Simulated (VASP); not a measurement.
Crystal: As.

```
As
1.0
     2.78244    0.00000    0.00000
     0.00000    2.78244    0.00000
     0.00000    0.00000    2.78244
As
1
Direct
  0.00000 0.00000 0.00000
```

This isn't the form of As at room conditions, which is rhombohedral.

| Item | Value |
| --- | --- |
| Program | VASP 6.6.1 |
| Task | relaxation of cell and atoms |
| Functional | r2SCAN |
| Potentials or basis | VASP PAW PBE potentials, release 64 (As) |
| Cutoff | 550 eV |
| k mesh | 16 × 16 × 16 |
| Occupations | gaussian, width 0.1 eV |
| Spin | no spin polarisation |

At the start: pressure -6.3 GPa; volume 21.54 Å³/atom.

Where does the relaxation end?

Over 3 steps the energy falls by 37.4 meV/atom and the volume is 19.78 Å³/atom (-8.2 %); space group Pm-3m (No. 221, to 0.1 Å) before and after.

The path:
| step | energy change (eV) | largest force (eV/Å) | pressure (GPa) | volume (Å³) |
| --- | --- | --- | --- | --- |
| 1 | 0.0000 | 0.0000 | -6.26 | 21.54 |
| 2 | -0.0286 | 0.0000 | 3.84 | 19.02 |
| 3 | -0.0374 | 0.0000 | 0.01 | 19.78 |

Final structure:
```
CELL_PARAMETERS angstrom
2.70444 0.00000 0.00000
0.00000 2.70444 0.00000
0.00000 0.00000 2.70444
ATOMIC_POSITIONS crystal
As 0.00000 0.00000 0.00000
```

Caveat: the PAW data sets were made with another functional, which shifts forces and pressure a little; an odd number of electrons without spin polarisation forces a metal; a magnetic or distorted state may lie lower.

Cost: the r2SCAN cell relaxation behind this needed 3 min on one MPI rank of Intel Xeon 8481C. The command was `mpirun -np 1 vasp_std > vasp.out`. The host was shared, so the time is rough.
